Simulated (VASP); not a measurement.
Input of a VASP 6.6.1 run:

The input POSCAR:

```
BaMgSbF
1.0
    4.6050185872      0.0000000000      0.0000000000
    0.0000000000      4.6050185872      0.0000000000
    0.0000000000      0.0000000000      9.8411758417
Ba Sb Mg F
2 2 2 2
Direct
    0.5000000000      0.0000000000      0.1387238117
    0.0000000000      0.5000000000      0.8612761883
    0.5000000000      0.0000000000      0.6753816577
    0.0000000000      0.5000000000      0.3246183423
    0.5000000000      0.5000000000      0.5000000000
    0.0000000000      0.0000000000      0.5000000000
    0.5000000000      0.5000000000      0.0000000000
    0.0000000000      0.0000000000      0.0000000000
```

File INCAR.step1:

```
SYSTEM = BaMgSbF
ALGO = Normal
EDIFF = 1E-4
ENCUT = 520
GGA = PE
ISMEAR = 0
LASPH = .TRUE.
LCHARG = .FALSE.
LREAL = .FALSE.
LWAVE = .TRUE.
NBANDS = 34
NELM = 80
PREC = Accurate
SIGMA = 0.02
```

File INCAR.step2:

```
SYSTEM = BaMgSbF
ALGO = Normal
EDIFF = 1E-7
ENCUT = 520
ISIF = 2
ISMEAR = 0
ISTART = 1
LASPH = .TRUE.
LCHARG = .FALSE.
LMIXTAU = .TRUE.
LREAL = .FALSE.
LWAVE = .FALSE.
METAGGA = R2SCAN
NBANDS = 34
NELM = 80
PREC = Accurate
SIGMA = 0.02
```

The input KPOINTS:

```
k-points
0
G
  6 6 4
  0 0 0
```

Potentials or basis: VASP PAW PBE potentials, release 64 (Ba_sv, Sb, Mg, F).

Command:

```console
$ cat potpaw_PBE.64/Ba_sv/POTCAR potpaw_PBE.64/Sb/POTCAR potpaw_PBE.64/Mg/POTCAR potpaw_PBE.64/F/POTCAR > POTCAR
$ cp INCAR.step1 INCAR
$ mpirun -np 1 vasp_std > vasp.out
$ cp INCAR.step2 INCAR
$ mpirun -np 1 vasp_std > vasp.out
```

Q: Estimate the largest force.

A: 0.101 eV/Å.

Q: What does it give for the pressure?

A: 0.4 GPa.

Q: Estimate the band gap on the k mesh.

A: 1.55 eV.

Stress tensor (GPa, compression positive):
```
0.47 0.00 0.00
0.00 0.47 0.00
0.00 0.00 0.37
```

Caveat: the PAW data sets were made with another functional, which shifts forces and pressure a little; spin-orbit coupling is left out, which moves the levels of the heavy elements. A k mesh can miss the band edges.

The r2SCAN single point behind this (8 atoms in its input) needed 6.1 min of wall time on one MPI rank of Intel Xeon 6975P-C (Granite Rapids). The host was shared, so the time is rough.
